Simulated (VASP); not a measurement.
# H4C in VASP: single point with r2SCAN+D3(BJ)

Aim: the single point of H4C with r2SCAN+D3(BJ).

Program: VASP 6.6.1. These are calculated values, not measurements. Logs are shortened: lines on timing, memory, paths and dates and some standing lists are left out, and cuts for length are marked.

## Step 1: The cell of the first run

The cell holds a disordered packing, 30 atoms: a = 7.891 Å, b = 7.891 Å, c = 7.891 Å, α = 90.00°, β = 90.00°, γ = 90.00°.

## Step 2: Single point, r2SCAN+D3(BJ)

Input file POSCAR:

```
H4C
1.0
    7.8912360000      0.0000000000      0.0000000000
    0.0000000000      7.8912360000      0.0000000000
    0.0000000000      0.0000000000      7.8912360000
C H
6 24
Direct
    0.5353027080      0.3698279965      0.9635752878
    0.7415061468      0.1036466277      0.3852248241
    0.2302807824      1.0103106788      0.0780359376
    0.9494710334      0.3891025436      0.1238335794
    0.3220281335      0.2343992753      0.6250731825
    0.9120244281      0.7286691210      0.3954767035
    0.6036316744      0.2866851277      0.8773277089
    0.4302494565      0.4259915684      0.9015697921
    0.6260489485      0.4674933052      0.9815445895
    0.4890108470      0.3160848313      1.0810727242
    0.7107505085      0.2386571635      0.4063875418
    0.7005619905      0.0250657818      0.4925210702
    0.8793172578      0.0874261016      0.3637072824
    0.6590729260      0.0754888081      0.2763825591
    0.1095012239      0.9882862457      0.0243054447
    0.2182674552      1.0074087253      0.2139462056
    0.2610997821      1.1393398955      0.0535023918
    0.3233207067      0.9219088112      0.0254586227
    1.0120974712      0.3835900992      0.2542187308
    0.8177046029      0.3402635531      0.1221101485
    1.0240094201      0.3162749156      0.0277142896
    0.9395232889      0.5236188602      0.0692920602
    0.2202950210      0.1753337500      0.5622946773
    0.2851644533      0.2643058705      0.7610975011
    0.3649745110      0.3498818183      0.5592279841
    0.4330500317      0.1498497827      0.6302561475
    0.8478266269      0.7789907690      0.2856966893
    0.8501456553      0.6137568310      0.4478766064
    0.9126833870      0.8193773447      0.4989966084
    1.0327532975      0.6899045980      0.3357142024
```

Input file INCAR.step1:

```
SYSTEM = H4C
ALGO = Normal
EDIFF = 1E-5
ENCUT = 580
GGA = PE
GGA_COMPAT = .FALSE.
ISMEAR = -1
LASPH = .TRUE.
LCHARG = .FALSE.
LREAL = .FALSE.
LWAVE = .TRUE.
NBANDS = 45
NELM = 120
PREC = Accurate
SIGMA = 0.02
```

Input file INCAR.step2:

```
SYSTEM = H4C
ALGO = Normal
EDIFF = 1E-6
ENCUT = 580
GGA_COMPAT = .FALSE.
ISIF = 2
ISMEAR = -1
ISTART = 1
IVDW = 12
LASPH = .TRUE.
LCHARG = .TRUE.
LELF = .TRUE.
LMIXTAU = .TRUE.
LREAL = .FALSE.
LVHAR = .TRUE.
LWAVE = .FALSE.
METAGGA = R2SCAN
NBANDS = 45
NELM = 120
PREC = Accurate
SIGMA = 0.02
VDW_A1 = 0.49484001
VDW_A2 = 5.73083694
VDW_S6 = 1.0
VDW_S8 = 0.78981345
```

Input file KPOINTS:

```
k-points
0
G
  1 1 1
  0 0 0
```

Potentials or basis: VASP PAW PBE potentials, release 64 (C, H).

Run with:

```bash
$ cat potpaw_PBE.64/C/POTCAR potpaw_PBE.64/H/POTCAR > POTCAR
$ cp INCAR.step1 INCAR
$ mpirun -np 1 vasp_gam > vasp.out
$ cp INCAR.step2 INCAR
$ mpirun -np 1 vasp_gam > vasp.out
```

OUTCAR:

```text
SYSTEM = H4C
   EDIFF = 1E-6
   ENCUT = 580
   ISIF = 2
   ISMEAR = -1
   ISTART = 1
   IVDW = 12
   LASPH = .TRUE.
   LREAL = .FALSE.
   METAGGA = R2SCAN
   NELM = 120
   PREC = Accurate
 IVDW          = 12

 ion  position               nearest neighbor table
   1  0.535  0.370  0.964-   8 1.06   9 1.06  10 1.08   7 1.09
   2  0.742  0.104  0.385-  12 1.10  14 1.10  11 1.11  13 1.11
   3  0.230  0.010  0.078-  15 1.06  17 1.06  16 1.08  18 1.09
   4  0.949  0.389  0.124-  20 1.11  21 1.12  19 1.14  22 1.15
   5  0.322  0.234  0.625-  23 1.05  26 1.10  25 1.10  24 1.14
   6  0.912  0.729  0.395-  27 1.08  29 1.09  30 1.11  28 1.11
   7  0.604  0.287  0.877-   1 1.09
   8  0.430  0.426  0.902-   1 1.06
   9  0.626  0.467  0.982-   1 1.06
  10  0.489  0.316  0.081-   1 1.08
  11  0.711  0.239  0.406-   2 1.11
  12  0.701  0.025  0.493-   2 1.10
[... 16 lines left out ...]
  29  0.913  0.819  0.499-   6 1.09
  30  0.033  0.690  0.336-   6 1.11

  LATTYP: Found a simple cubic cell.
 ALAT       =     7.8912360000

  Lattice vectors:

 A1 = (   7.8912360000,   0.0000000000,   0.0000000000)
 A2 = (   0.0000000000,   7.8912360000,   0.0000000000)
 A3 = (   0.0000000000,   0.0000000000,   7.8912360000)

Analysis of symmetry for initial positions (statically):
=====================================================================
 Subroutine PRICEL returns:
 Original cell was already a primitive cell.

 Routine SETGRP: Setting up the symmetry group for a
 simple cubic supercell.

 Subroutine GETGRP returns: Found  1 space group operations
 (whereof  1 operations were pure point group operations)
 out of a pool of 48 trial point group operations.

The static configuration has the point symmetry C_1 .

Analysis of symmetry for dynamics (positions and initial velocities):
=====================================================================
 Subroutine PRICEL returns:
 Original cell was already a primitive cell.

 Routine SETGRP: Setting up the symmetry group for a
 simple cubic supercell.

 Subroutine GETGRP returns: Found  1 space group operations
 (whereof  1 operations were pure point group operations)
 out of a pool of 48 trial point group operations.

The dynamic configuration has the point symmetry C_1 .

 Subroutine INISYM returns: Found  1 space group operations
 (whereof  1 operations are pure point group operations),
 and found     1 'primitive' translations

----------------------------------------------------------------------------------------

                                     Primitive cell

  volume of cell :     491.3999

  direct lattice vectors                    reciprocal lattice vectors
     7.891236000  0.000000000  0.000000000     0.126722861  0.000000000  0.000000000
     0.000000000  7.891236000  0.000000000     0.000000000  0.126722861  0.000000000
     0.000000000  0.000000000  7.891236000     0.000000000  0.000000000  0.126722861

  length of vectors
     7.891236000  7.891236000  7.891236000     0.126722861  0.126722861  0.126722861

  position of ions in fractional coordinates (direct lattice)
     0.535302708  0.369827996  0.963575288
     0.741506147  0.103646628  0.385224824
     0.230280782  0.010310679  0.078035938
     0.949471033  0.389102544  0.123833579
     0.322028133  0.234399275  0.625073183
     0.912024428  0.728669121  0.395476704
[... 22 lines left out ...]
     0.912683387  0.819377345  0.498996608
     0.032753298  0.689904598  0.335714202

  ion indices of the primitive-cell ions
   primitive index   ion index
                 1           1
                 2           2
                 3           3
                 4           4
                 5           5
                 6           6
[... 22 lines left out ...]
                29          29
                30          30

----------------------------------------------------------------------------------------

 KPOINTS: k-points

Automatic generation of k-mesh.
 Grid dimensions read from file:
 generate k-points for:    1    1    1

 Generating k-lattice:

  Cartesian coordinates                     Fractional coordinates (reciprocal lattice)
     0.126722861  0.000000000  0.000000000     1.000000000  0.000000000  0.000000000
     0.000000000  0.126722861  0.000000000     0.000000000  1.000000000  0.000000000
     0.000000000  0.000000000  0.126722861     0.000000000  0.000000000  1.000000000

  Length of vectors
     0.126722861  0.126722861  0.126722861

  Shift w.r.t. Gamma in fractional coordinates (k-lattice)
     0.000000000  0.000000000  0.000000000

 Subroutine IBZKPT returns following result:
 ===========================================

 Found      1 irreducible k-points:

 Following reciprocal coordinates:
            Coordinates               Weight
  0.000000  0.000000  0.000000      1.000000
   k-points           NKPTS =      1   k-points in BZ     NKDIM =      1   number of bands    NBANDS=     45
   number of dos      NEDOS =    301   number of ions     NIONS =     30
   total plane-waves  NPLWV = 262144
   dimension x,y,z NGX =    64 NGY =   64 NGZ =   64
   dimension x,y,z NGXF=   128 NGYF=  128 NGZF=  128
   ions per type =               6  24
   NGX,Y,Z   is equivalent  to a cutoff of  13.48, 13.48, 13.48 a.u.
   NGXF,Y,Z  is equivalent  to a cutoff of  26.97, 26.97, 26.97 a.u.
 SYSTEM =  H4C
   PREC   = accura    normal or accurate (medium, high low for compatibility)
   ISTART =      1    job   : 0-new  1-cont  2-samecut
   ICHARG =      0    charge: 1-file 2-atom 10-const
   ISPIN  =      1    spin polarized calculation?
   LNONCOLLINEAR =      F non collinear calculations
   LSORBIT =      F    spin-orbit coupling
   LASPH  =      T    aspherical Exc in radial PAW
   ENCUT  =  580.0 eV  42.63 Ry    6.53 a.u.  15.50 15.50 15.50*2*pi/ulx,y,z
   NELM   =    120;   NELMIN=  2; NELMDL=  0     # of ELM steps
   EDIFF  = 0.1E-05   stopping-criterion for ELM
   LREAL  =      F    real-space projection
   EDIFFG = 0.1E-04   stopping-criterion for IOM
   NSW    =      0    number of steps for IOM
   IBRION =     -1    ionic relax: 0-MD 1-quasi-New 2-CG
   NFREE  =      0    steps in history (QN), initial steepest desc. (CG)
   ISIF   =      2    stress and relaxation
   ISYM   =      2    0-nonsym 1-usesym 2-fastsym
   POTIM  = 0.5000    time-step for ionic-motion
   TEBEG  =    0.0;   TEEND  =   0.0 temperature during run
   PSTRESS=    0.0 pullay stress
   NELECT =      48.0000    total number of electrons
   NUPDOWN=      -1.0000    fix difference up-down
   EMIN   =  10.00;   EMAX   =-10.00  energy-range for DOS
   EFERMI =   0.00;   METHOD = LEGACY
   ISMEAR =    -1;   SIGMA  =   0.02  broadening in eV -4-tet -1-fermi 0-gaus
   EFERMI_NEDOS =   21; number of points for ismear=-14 and -15
   IALGO  =     38    algorithm
   IMIX   =      4    mixing-type and parameters
     AMIX     =   0.40;   BMIX     =  1.00
     AMIX_MAG =   1.60;   BMIX_MAG =  1.00
  volume/ion in A,a.u.               =      16.38       110.54
  Fermi-wavevector in a.u.,A,eV,Ry     =   0.753952  1.424762  7.734140  0.568443
  Thomas-Fermi vector in A             =   1.851508
   LORBIT       =      0    0 simple, 1 ext, 2 COOP (PROOUT), +10 PAW based schemes
   METAGGA = R2SCAN    functional components
   LHFCALC =     F    Hartree Fock is set to
   AEXX    =    0.0000 exact exchange contribution
   IVDW    =    12    specifies the selected vdW correction
   LEPSILON=     F    determine dielectric tensor
   LRPA    =     F    only Hartree local field effects (RPA)
 non-spin polarized calculation
  energy-cutoff  :      580.00
  volume of cell :      491.40
 maximum number of plane-waves:      7758
 NGX is ok and might be reduce to    64

 number of electron      47.9999998 magnetization

 Free energy of the ion-electron system (eV)
  ---------------------------------------------------
  ext. energy  EPLUGINS =         0.00000000
  ---------------------------------------------------
  free energy    TOTEN  =      -149.16813427 eV

  energy without entropy =     -149.16813427  energy(sigma->0) =     -149.16813427

 E-fermi :  -6.8358     XC(G=0):  -4.3966

 val. band max:       -7.3475598270   @ k =   0.0000   0.0000   0.0000
 cond. band min:       0.5098906690   @ k =   0.0000   0.0000   0.0000
 fundamental gap:      7.8574504960
 Fermi energy:        -6.8357956092

 k-point     1 :       0.0000    0.0000    0.0000
  band No.  band energies     occupation
      1     -16.8002      2.00000
      2     -16.5910      2.00000
      3     -16.5285      2.00000
      4     -16.3248      2.00000
      5     -16.1795      2.00000
      6     -16.0161      2.00000
[... 28 lines left out ...]
     35       4.1412      0.00000
     36       4.1963      0.00000
 [bands above 36 left out]

------------------------ aborting loop because EDIFF is reached ----------------------------------------

 Edisp (eV)   -0.30303

 E8    (eV) :    -0.0454

  FORCE on cell =-STRESS in cart. coord.  units (eV):
  Direction    XX          YY          ZZ          XY          YZ          ZX
  --------------------------------------------------------------------------------------
  -------------------------------------------------------------------------------------
  Total      -0.10337     0.54975    -3.65971     1.90247     0.97242     3.48861
  in kB      -0.33703     1.79242   -11.93225     6.20288     3.17052    11.37437
  external pressure =       -3.49 kB  Pullay stress =        0.00 kB

 VOLUME and BASIS-vectors are now :
 -----------------------------------------------------------------------------
  energy-cutoff  :      580.00
  volume of cell :      491.40
      direct lattice vectors                 reciprocal lattice vectors
     7.891236000  0.000000000  0.000000000     0.126722861  0.000000000  0.000000000
     0.000000000  7.891236000  0.000000000     0.000000000  0.126722861  0.000000000
     0.000000000  0.000000000  7.891236000     0.000000000  0.000000000  0.126722861

 POSITION                                       TOTAL-FORCE (eV/Angst)
 -----------------------------------------------------------------------------------
      4.22420      2.91840      7.60380         0.412976     -0.089577     -0.269043
      5.85140      0.81790      3.03990        -0.404414      0.681303      0.015551
      1.81720      0.08136      0.61580         0.507001     -0.096435      0.286547
      7.49250      3.07050      0.97720         0.200211      0.762037     -0.631146
      2.54120      1.84970      4.93260         1.303073      0.798650      1.798817
      7.19700      5.75010      3.12080         0.160980     -1.179413     -0.168322
[... 22 lines left out ...]
      7.20220      6.46590      3.93770         0.636619      0.159452     -0.256425
      0.25846      5.44420      2.64920         0.017017      0.304094      1.047517
 -----------------------------------------------------------------------------------
    total drift:                               -0.000288     -0.000053     -0.000266

  FREE ENERGIE OF THE ION-ELECTRON SYSTEM (eV)
  ---------------------------------------------------
  free  energy   TOTEN  =      -149.4711664339 eV

  energy  without entropy=     -149.4711664339  energy(sigma->0) =     -149.47116643
```

Wall time 6.7 min (1 thread of Intel Xeon 8481C, shared host); peak memory 0.61 GiB.

Results:

```yaml
Free_energy: -149.4712 eV
Pressure: -0.3 GPa
Largest_force: 2.360 eV/Å
Dispersion_energy_per_atom: -0.010 eV
```

Forces in eV/Å, atoms in the order of the input:
```
C    0.413 -0.090 -0.269
C   -0.404  0.681  0.016
C    0.507 -0.096  0.287
C    0.200  0.762 -0.631
C    1.303  0.799  1.799
C    0.161 -1.179 -0.168
H   -0.481 -0.626  0.178
H   -0.753  0.326 -0.637
H    0.456  0.928  0.721
H    0.421 -0.308  0.112
H    0.373 -0.411  0.407
H    0.098  0.306 -0.193
H   -0.840  0.062 -0.196
H    0.624 -0.453 -0.005
H   -1.060 -0.355 -0.490
H    0.118 -0.587  0.487
H    0.495  0.721 -0.564
H   -0.073  0.227  0.309
H   -0.795  0.161 -1.535
H    0.833  0.052  0.399
H   -0.378  0.306  0.770
H    0.332 -1.307  0.963
H   -0.975 -0.533 -0.724
H    0.268 -0.243 -1.519
H   -0.382 -0.229  0.234
H   -0.430  0.076 -0.003
H   -0.812  0.135  0.068
H    0.125  0.412 -0.606
H    0.637  0.159 -0.256
H    0.017  0.304  1.048
```

Caveat: the k points lie up to 0.80 Å⁻¹ apart; the PAW data sets were made with another functional, which shifts forces and pressure a little.
